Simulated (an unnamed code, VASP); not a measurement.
**Two plane-wave programs on B3N2**

The input INCAR:

```
SYSTEM = B3N2
PREC = Accurate ; ENCUT = 1330
EDIFF = 1E-6 ; ISMEAR = 0
SIGMA = 0.1 ; LREAL = .FALSE.
LASPH = .TRUE. ; NELM = 200
ALGO = Normal ; ISIF = 2
LWAVE = .FALSE. ; LCHARG = .FALSE.
ISPIN = 2 ; MAGMOM = 0 0 0 1 1
LORBIT = 11 ; GGA = PE
NBANDS = 22 ; GGA_COMPAT = .FALSE.
```

KPOINTS

```
Automatic mesh
0
G
  6 6 4
  0 0 0
```

POSCAR

```
B3N2
1.0
    3.4477206273      0.0000000000      0.0000000000
   -1.7238603136      2.9858136484      0.0000000000
    0.0000000000      0.0000000000      4.4012131937
B N
3 2
Direct
    0.3358509262      0.0000000000      0.0000000000
    0.0000000000      0.3358509262      0.0000000000
    0.6641490738      0.6641490738      0.0000000000
    0.0000000000      0.0000000000      0.7651521541
    0.0000000000      0.0000000000      0.2348478459
```

Input for the unnamed code:

```yaml
crystal:
  lattice:
    - [3.4477206273, 0.0, 0.0]
    - [-1.7238603136, 2.9858136484, 0.0]
    - [0.0, 0.0, 4.4012131937]
  atoms:
    - { symbol: B, position: [0.3358509262, 0.0, 0.0] }
    - { symbol: B, position: [0.0, 0.3358509262, 0.0] }
    - { symbol: B, position: [0.6641490738, 0.6641490738, 0.0] }
    - { symbol: "N", position: [0.0, 0.0, 0.7651521541], spin: 1.0 }
    - { symbol: "N", position: [0.0, 0.0, 0.2348478459], spin: 1.0 }
basis:
  ecutwfc: 420
kpoints:
  mp_grid: { grid: [6, 6, 4] }
hamiltonian:
  xc: pbe
scf:
  occupations: { method: gaussian, width: 0.1 }
  lower_state_search: "off"
output:
  forces: true
  stress: true
  eigenvalues: true
  populations: true
magnetization:
  spin_polarized: true
```

Alike in both runs: task single point; functional PBE; k mesh 6 × 6 × 4; occupations gaussian, width 0.1 eV; collinear spin.

```csv
,VASP,unnamed code
version,VASP 6.6.1,unnamed code
potentials or method,"VASP PAW PBE potentials, release 64 (B_h, N_h)","scalar-relativistic, plane waves, PAW"
plane-wave cutoff (eV),1330,420
valence electrons in the cell,19,19
```

The unnamed code gave:

- gap on the k mesh at the Fermi level (eV): none
- pressure (GPa): -0.3
- traceless stress, the component that is largest in VASP (GPa): -0.42
- rms of the force components (eV/Å): 0.023
- net moment per atom (μB): 0.10
- size of the moment on the site where the two differ most (μB): 0.17

**Question.** What did VASP give for the same quantities?

**Answer.** gap on the k mesh at the Fermi level (eV): none; pressure (GPa): -0.4; traceless stress, the component that is largest in VASP (GPa): -0.41; rms of the force components (eV/Å): 0.020; net moment per atom (μB): 0.10; size of the moment on the site where the two differ most (μB): 0.13.

Site moments also hang on the region over which each program counts them. Atom by atom the forces differ by 0.005 eV/Å (rms over components). A gap of «none» marks a metal or a gap that the smearing closes.

Cost of the runs:

|  | unnamed code | VASP |
| --- | --- | --- |
| wall time | 11 s | not given |
| run on | 1 thread | 1 core |
| processor | Intel Xeon at 2.5 GHz (Skylake/Cascade Lake) | Intel Xeon Platinum 8488C (Sapphire Rapids) |
| launch command | `dft run input.yaml --threads 1 --pin off --max-ram 2560MiB --backend cpu --events-out ev --progress --plain --runs-dir out` | `mpirun -np 1 vasp_std > vasp.out` |

Each time is that of a single run on a shared host, so it is rough. A run may also have computed things that aren't shown. The unnamed code was a development build. These times show the scale of the cost.
